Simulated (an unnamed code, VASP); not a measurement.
## One calculation of C, two programs

INCAR

```
SYSTEM = C
ALGO = Normal ; EDIFF = 1E-7
ENCUT = 520 ; ISIF = 2
ISMEAR = -1 ; LASPH = .TRUE.
LCHARG = .FALSE. ; LREAL = .FALSE.
LWAVE = .FALSE. ; NBANDS = 8
NELM = 100 ; PREC = Accurate
SIGMA = 0.1
```

Contents of KPOINTS:

```
k-points
0
G
  20 20 20
  0 0 0
```

File POSCAR:

```
C
1.0
    1.7207474417      0.0000000000      0.0000000000
    0.0000000000      1.7207474417      0.0000000000
    0.0000000000      0.0000000000      1.7207474417
C
1
Direct
    0.0000000000      0.0000000000      0.0000000000
```

Input for the unnamed code:

```yaml
crystal:
  lattice:
    - [1.7207474417, 0.0, 0.0]
    - [0.0, 1.7207474417, 0.0]
    - [0.0, 0.0, 1.7207474417]
  atoms:
    - { symbol: C, position: [0.0, 0.0, 0.0] }
hamiltonian:
  xc: lda
  pseudopotentials:
    kind: paw
    paw:
      C: "pseudopotentials/C.paw"
basis:
  ecutwfc: 420
  fft_grid_basis: typed
kpoints:
  mp_grid: { grid: [20, 20, 20], shift: [0, 0, 0] }
magnetization:
  spin_polarized: false
scf:
  occupations: { method: fermi_dirac, width: 0.1 }
  lower_state_search: "off"
output:
  stress: true
  write_density: true
  write_potential: true
  elf: true
  volumetric_format: npy
```

Alike in both runs: task single point; functional LDA; k mesh 20 × 20 × 20; occupations fermi-dirac, width 0.1 eV; no spin polarisation.

|  | VASP | unnamed code |
| --- | --- | --- |
| version | VASP 6.6.1 | unnamed code |
| potentials or method | VASP PAW LDA potentials, release 64 (C), cutoff 520 eV | plane waves (420 eV) with PAW, scalar-relativistic |
| valence electrons in the cell | 4 | 4 |

```tsv
	VASP	unnamed code	unnamed code less VASP
pressure (GPa)	19.4	18.1	-1.24
```

LDA's correlation is that of Perdew and Zunger in VASP and of Perdew and Wang (1992) in the unnamed code.

Run times:

- unnamed code: 0.75 s of wall time on 2 threads of an Intel Xeon 6975P-C (Granite Rapids).

Each time is that of a single run on a shared host, so it is rough. A run may also have computed things that aren't shown. The unnamed code was a development build.
